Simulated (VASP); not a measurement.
Here is a VASP 6.6.1 calculation.

POSCAR

```
TiTe
1.0
    0.0000000000      3.3105989600      3.3105989600
    3.3105989600      0.0000000000      3.3105989600
    3.3105989600      3.3105989600      0.0000000000
Ti Te
1 1
Direct
    0.0000000000      0.0000000000      0.0000000000
    0.2500000000      0.2500000000      0.2500000000
```

File INCAR.step1:

```
SYSTEM = TiTe
PREC = Accurate ; ENCUT = 550
ISMEAR = -1 ; SIGMA = 0.05
LREAL = .FALSE. ; LASPH = .TRUE.
NELM = 120 ; NBANDS = 16
GGA = PE ; ALGO = Normal
EDIFF = 1E-5 ; LWAVE = .TRUE.
LCHARG = .FALSE. ; GGA_COMPAT = .FALSE.
```

Contents of INCAR.step2:

```
SYSTEM = TiTe
PREC = Accurate ; ENCUT = 550
EDIFF = 1E-6 ; ISMEAR = -1
SIGMA = 0.05 ; LREAL = .FALSE.
LASPH = .TRUE. ; NELM = 120
ALGO = Normal ; ISIF = 2
LWAVE = .FALSE. ; LCHARG = .FALSE.
METAGGA = R2SCAN ; LMIXTAU = .TRUE.
IVDW = 12 ; VDW_S6 = 1.0
VDW_S8 = 0.78981345 ; VDW_A1 = 0.49484001
VDW_A2 = 5.73083694 ; NBANDS = 16
ISTART = 1 ; GGA_COMPAT = .FALSE.
```

Contents of KPOINTS:

```
regular mesh
0
G
  7 7 7
  0 0 0
```

Potentials or basis: VASP PAW PBE potentials, release 64 (Ti_sv, Te).

Run with:

```bash
$ cat potpaw_PBE.64/Ti_sv/POTCAR potpaw_PBE.64/Te/POTCAR > POTCAR
$ cp INCAR.step1 INCAR
$ mpirun -np 1 vasp_std > vasp.out
$ cp INCAR.step2 INCAR
$ mpirun -np 1 vasp_std > vasp.out
```

What does it give for the dispersion energy per atom?

-0.162 eV.

Predict the band gap on the k mesh.

zero (bands 9 and 10 overlap by 0.21 eV).

Estimate the pressure.

-7.8 GPa.

Caveat: three body term missing; the cell stands under tension; the PAW data sets were made with another functional, which shifts forces and pressure a little; spin-orbit coupling is left out, which moves the levels of the heavy elements.

Time and hardware: the r2SCAN+D3(BJ) single point behind this (2 atoms in its input) needed 98 s of wall time on one MPI rank of Intel Xeon (Emerald Rapids). The host was shared, so the time is rough.
